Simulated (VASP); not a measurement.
BAs:

```
B As
1.0
     0.05794    2.44959    2.46179
     4.76283    2.42295   -2.31928
    -4.79162    2.33586   -2.46393
B As
4 4
Direct
  0.00352 0.98979 0.99295
  0.49394 0.48392 0.00721
  0.51186 0.01071 0.49617
  0.99424 0.48263 0.50486
  0.51632 0.13919 0.87924
  0.00619 0.63381 0.85727
  0.98001 0.10621 0.36786
  0.49392 0.65374 0.39444
```

| Property | Result |
| --- | --- |
| Program | VASP 6.6.1 |
| Task | relaxation of cell and atoms |
| Functional | PBE |
| Potentials or basis | VASP PAW PBE potentials, release 64 (B, As) |
| Cutoff | 600 eV |
| k mesh | 4 × 4 × 4 |
| Occupations | gaussian, width 0.1 eV |
| Spin | no spin polarisation |

At the start: pressure 2.9 GPa; volume 13.99 Å³/atom.

Problem. How do energy, volume and symmetry change on relaxing?

Solution. Over 17 steps the energy falls by 170.2 meV/atom and the volume is 13.98 Å³/atom (-0.1 %); space group F-43m (No. 216, to 0.05 Å).

Step by step:
```csv
step,energy change (eV),largest force (eV/Å),pressure (GPa),volume (Å³)
1,0.0000,4.1984,2.90,111.91
2,-0.8181,1.8595,-2.90,115.91
3,-1.1539,1.0626,-2.64,114.40
4,-1.2970,0.7288,0.72,111.26
5,-1.3134,0.4876,-0.23,112.00
6,-1.3393,0.2996,0.27,111.56
7,-1.3394,0.2889,0.26,111.57
8,-1.3519,0.2008,0.06,111.74
9,-1.3544,0.2497,-0.07,111.86
10,-1.3602,0.0815,-0.06,111.85
11,-1.3604,0.0836,-0.06,111.85
12,-1.3610,0.0540,0.05,111.76
13,-1.3610,0.0456,0.03,111.77
14,-1.3614,0.0320,0.01,111.79
15,-1.3614,0.0564,0.00,111.80
16,-1.3617,0.0341,-0.01,111.81
17,-1.3618,0.0213,-0.03,111.82
```

Final structure:
```yaml
crystal:
  lattice:
    - [-0.00023, 2.41828, 2.41819]
    - [4.80343, 2.40553, -2.40671]
    - [-4.80415, 2.40704, -2.40680]
  atoms:
    - { symbol: B, position: [0.00025, 0.00032, 0.99994] }
    - { symbol: B, position: [0.50013, 0.50004, 0.99984] }
    - { symbol: B, position: [0.50000, 0.00004, 0.49965] }
    - { symbol: B, position: [0.99969, 0.50010, 0.49990] }
    - { symbol: As, position: [0.50016, 0.12483, 0.87506] }
    - { symbol: As, position: [0.00001, 0.62488, 0.87525] }
    - { symbol: As, position: [0.99995, 0.12487, 0.37508] }
    - { symbol: As, position: [0.49981, 0.62493, 0.37527] }
```

Caveat: the k points lie up to 0.46 Å⁻¹ apart in the final cell.

Cost: the PBE cell relaxation behind this (8 atoms in its input) needed 10 min of wall time on one MPI rank of Intel Xeon Platinum 8375C (Ice Lake). The command was `mpirun -np 1 vasp_std > vasp.out`. The host was shared, so the time is rough.
